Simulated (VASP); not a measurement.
# TiSn (Fm-3m) in VASP: single point with PBE

Aim: the single point of TiSn with PBE.

Everything below comes from runs of VASP 6.6.1. Logs are shortened: lines on timing, memory, paths and dates and some standing lists are left out, and cuts for length are marked.

### Step 1. The cell of the first run

Symmetry: Fm-3m, No. 225, cubic system. Conventional cell: a = 5.601 Å, b = 5.601 Å, c = 5.601 Å, α = 90.00°, β = 90.00°, γ = 90.00°. Within 3.7 Å of Ti (site symmetry m-3m) lie 6 Sn at 2.80 Å. Sn (site symmetry m-3m) has 6 Ti at 2.80 Å within 3.7 Å.

### Step 2. Single point, PBE

INCAR

```
  PREC = Accurate
  ENCUT = 500
  EDIFF = 1E-6
  ISMEAR = 0
  SIGMA = 0.1
  LREAL = False
  LASPH = True
  NELM = 120
  ALGO = Normal
  ISIF = 2
  LWAVE = False
  LCHARG = True
  GGA = PE
  LELF = True
  LVHAR = True
  NBANDS = 20
  GGA_COMPAT = False
```

KPOINTS

```
regular mesh
0
Gamma
  27 27 27
```

POSCAR

```
TiSn
1.0
    0.0000000000      2.8006375939      2.8006375939
    2.8006375939      0.0000000000      2.8006375939
    2.8006375939      2.8006375939      0.0000000000
Ti Sn
1 1
Direct
    0.5000000000      0.5000000000      0.5000000000
    0.0000000000      0.0000000000      0.0000000000
```

Potentials or basis: VASP PAW PBE potentials, release 64 (Ti_sv, Sn_d).

Run with:

```bash
cat potpaw_PBE.64/Ti_sv/POTCAR potpaw_PBE.64/Sn_d/POTCAR > POTCAR
mpirun -np 1 vasp_std > vasp.out
```

OUTCAR:

```text
PREC = Accurate
   ENCUT = 500
   EDIFF = 1E-6
   ISMEAR = 0
   LREAL = False
   LASPH = True
   NELM = 120
   ISIF = 2
   GGA = PE

 ion  position               nearest neighbor table
   1  0.500  0.500  0.500-   2 2.80   2 2.80   2 2.80   2 2.80   2 2.80   2 2.80
   2  0.000  0.000  0.000-   1 2.80   1 2.80   1 2.80   1 2.80   1 2.80   1 2.80

  LATTYP: Found a face centered cubic cell.
 ALAT       =     5.6012751878

  Lattice vectors:

 A1 = (   0.0000000000,   2.8006375939,   2.8006375939)
 A2 = (   2.8006375939,   0.0000000000,   2.8006375939)
 A3 = (   2.8006375939,   2.8006375939,   0.0000000000)

Analysis of symmetry for initial positions (statically):
=====================================================================
 Subroutine PRICEL returns:
 Original cell was already a primitive cell.

 Routine SETGRP: Setting up the symmetry group for a
 face centered cubic supercell.

 Subroutine GETGRP returns: Found 48 space group operations
 (whereof 48 operations were pure point group operations)
 out of a pool of 48 trial point group operations.

The static configuration has the point symmetry O_h .

Analysis of symmetry for dynamics (positions and initial velocities):
=====================================================================
 Subroutine PRICEL returns:
 Original cell was already a primitive cell.

 Routine SETGRP: Setting up the symmetry group for a
 face centered cubic supercell.

 Subroutine GETGRP returns: Found 48 space group operations
 (whereof 48 operations were pure point group operations)
 out of a pool of 48 trial point group operations.

The dynamic configuration has the point symmetry O_h .

 Subroutine INISYM returns: Found 48 space group operations
 (whereof 48 operations are pure point group operations),
 and found     1 'primitive' translations

----------------------------------------------------------------------------------------

                                     Primitive cell

  volume of cell :      43.9340

  direct lattice vectors                    reciprocal lattice vectors
     0.000000000  2.800637594  2.800637594    -0.178530775  0.178530775  0.178530775
     2.800637594  0.000000000  2.800637594     0.178530775 -0.178530775  0.178530775
     2.800637594  2.800637594  0.000000000     0.178530775  0.178530775 -0.178530775

[... 78 lines left out ...]
   LNONCOLLINEAR =      F non collinear calculations
   LSORBIT =      F    spin-orbit coupling
   LASPH  =      T    aspherical Exc in radial PAW
   ENCUT  =  500.0 eV  36.75 Ry    6.06 a.u.   7.22  7.22  7.22*2*pi/ulx,y,z
   NELM   =    120;   NELMIN=  2; NELMDL= -5     # of ELM steps
   EDIFF  = 0.1E-05   stopping-criterion for ELM
   LREAL  =      F    real-space projection
   EDIFFG = 0.1E-04   stopping-criterion for IOM
   NSW    =      0    number of steps for IOM
   IBRION =     -1    ionic relax: 0-MD 1-quasi-New 2-CG
   NFREE  =      0    steps in history (QN), initial steepest desc. (CG)
   ISIF   =      2    stress and relaxation
   ISYM   =      2    0-nonsym 1-usesym 2-fastsym
   POTIM  = 0.5000    time-step for ionic-motion
   TEBEG  =    0.0;   TEEND  =   0.0 temperature during run
   PSTRESS=    0.0 pullay stress
   NELECT =      26.0000    total number of electrons
   NUPDOWN=      -1.0000    fix difference up-down
   EMIN   =  10.00;   EMAX   =-10.00  energy-range for DOS
   EFERMI =   0.00;   METHOD = LEGACY
   ISMEAR =     0;   SIGMA  =   0.10  broadening in eV -4-tet -1-fermi 0-gaus
   EFERMI_NEDOS =   21; number of points for ismear=-14 and -15
   IALGO  =     38    algorithm
   IMIX   =      4    mixing-type and parameters
     AMIX     =   0.40;   BMIX     =  1.00
     AMIX_MAG =   1.60;   BMIX_MAG =  1.00
  volume/ion in A,a.u.               =      21.97       148.24
  Fermi-wavevector in a.u.,A,eV,Ry     =   1.374461  2.597354 25.703345  1.889143
  Thomas-Fermi vector in A             =   2.499885
   LORBIT       =      0    0 simple, 1 ext, 2 COOP (PROOUT), +10 PAW based schemes
   GGA     = PE    functional components
   LHFCALC =     F    Hartree Fock is set to
   AEXX    =    0.0000 exact exchange contribution
   IVDW    =     0    specifies the selected vdW correction
   LEPSILON=     F    determine dielectric tensor
   LRPA    =     F    only Hartree local field effects (RPA)
 non-spin polarized calculation
 Gauss-broadening in eV      SIGMA  =   0.10
  energy-cutoff  :      500.00
  volume of cell :       43.93
 maximum number of plane-waves:      1139
 NGX is ok and might be reduce to    30

 number of electron      26.0000014 magnetization

 Free energy of the ion-electron system (eV)
  ---------------------------------------------------
  ext. energy  EPLUGINS =         0.00000000
  ---------------------------------------------------
  free energy    TOTEN  =       -11.80898548 eV

  energy without entropy =      -11.80512380  energy(sigma->0) =      -11.80705464

 E-fermi :   8.1940     XC(G=0): -10.8237

 val. band max:        8.1915036137   @ k =   0.0741   0.0370   0.0000
 cond. band min:       8.1975478316   @ k =   0.1111   0.0370   0.0000
 fundamental gap:      0.0060442179
 Fermi energy:         8.1939695277

 k-point     1 :       0.0000    0.0000    0.0000
  band No.  band energies     occupation
      1     -49.1388      2.00000
      2     -25.4012      2.00000
      3     -25.4012      2.00000
      4     -25.4012      2.00000
      5     -12.6883      2.00000
      6     -12.6883      2.00000
[... 541 lines left out ...]
     19      14.4635      0.00000
     20      15.5331      0.00000

 [... further k-points ...]

------------------------ aborting loop because EDIFF is reached ----------------------------------------

  FORCE on cell =-STRESS in cart. coord.  units (eV):
  Direction    XX          YY          ZZ          XY          YZ          ZX
  --------------------------------------------------------------------------------------
  -------------------------------------------------------------------------------------
  Total        0.0103138      0.0103138      0.0103138      0.0000000      0.0000000      0.0000000
  in kB        0.3761215      0.3761215      0.3761215      0.0000000      0.0000000      0.0000000
  external PRESSURE =       0.3761215 kB  Pullay stress =       0.0000000 kB

 VOLUME and BASIS-vectors are now :
 -----------------------------------------------------------------------------
  energy-cutoff  :      500.00
  volume of cell :       43.93
      direct lattice vectors                 reciprocal lattice vectors
     0.000000000  2.800637594  2.800637594    -0.178530775  0.178530775  0.178530775
     2.800637594  0.000000000  2.800637594     0.178530775 -0.178530775  0.178530775
     2.800637594  2.800637594  0.000000000     0.178530775  0.178530775 -0.178530775

 POSITION                                       TOTAL-FORCE (eV/Angst)
 -----------------------------------------------------------------------------------
      2.80064      2.80064      2.80064        -0.000000     -0.000000     -0.000000
      0.00000      0.00000      0.00000         0.000000      0.000000      0.000000
 -----------------------------------------------------------------------------------
    total drift:                                0.000000      0.000000      0.000000

  FREE ENERGIE OF THE ION-ELECTRON SYSTEM (eV)
  ---------------------------------------------------
  free  energy   TOTEN  =       -11.8089854799 eV

  energy  without entropy=      -11.8051237958  energy(sigma->0) =      -11.80705464
```

OSZICAR:

```text
N       E                     dE             d eps       ncg     rms          rms(c)
DAV:   1     0.240292302765E+03    0.24029E+03   -0.13338E+04 22684   0.183E+03
DAV:   2     0.129341159265E+02   -0.22736E+03   -0.22295E+03 22604   0.452E+02
DAV:   3    -0.121430946806E+02   -0.25077E+02   -0.24754E+02 34116   0.133E+02
DAV:   4    -0.138539059836E+02   -0.17108E+01   -0.16884E+01 30252   0.273E+01
DAV:   5    -0.139189216005E+02   -0.65016E-01   -0.65012E-01 29916   0.456E+00    0.995E+00
DAV:   6    -0.122235810503E+02    0.16953E+01   -0.11414E+01 24168   0.283E+01    0.520E+00
DAV:   7    -0.118337823587E+02    0.38980E+00   -0.32478E+00 24440   0.165E+01    0.239E+00
DAV:   8    -0.118333021570E+02    0.48020E-03   -0.37035E-01 25312   0.580E+00    0.128E+00
DAV:   9    -0.118083249016E+02    0.24977E-01   -0.11562E-01 25020   0.309E+00    0.265E-01
DAV:  10    -0.118090448238E+02   -0.71992E-03   -0.58011E-03 30848   0.812E-01    0.111E-01
DAV:  11    -0.118090264871E+02    0.18337E-04   -0.21551E-04 27724   0.114E-01    0.697E-02
DAV:  12    -0.118089848271E+02    0.41660E-04   -0.10215E-04 28324   0.665E-02    0.618E-03
DAV:  13    -0.118089861055E+02   -0.12784E-05   -0.42072E-06 21124   0.152E-02    0.806E-03
DAV:  14    -0.118089854799E+02    0.62564E-06   -0.82939E-07 17328   0.935E-03
   1 F= -.11808985E+02 E0= -.11807055E+02  d E =-.386168E-02
```

stdout:

```text
POSCAR found type information on POSCAR TiSn
 POSCAR found :  2 types and       2 ions
 scaLAPACK will be used
 LDA part: xc-table for (Slater+PW92), standard interpolation
 POSCAR, INCAR and KPOINTS ok, starting setup
 FFT: planning ... GRIDC
 FFT: planning ... GRID_SOFT
 FFT: planning ... GRID
 WAVECAR not read
 entering main loop
```

Run time: 6.8 min. Hardware: 1 thread of Intel Xeon Platinum 8488C (Sapphire Rapids), shared host; peak memory 0.55 GiB.

What came out:

```
Free energy            : -11.8090 eV
Pressure               : 0.0 GPa
Band gap on the k mesh : zero (bands 13 and 14 overlap by 0.33 eV)
```

Caveat: spin-orbit coupling is left out, which moves the levels of the heavy elements.
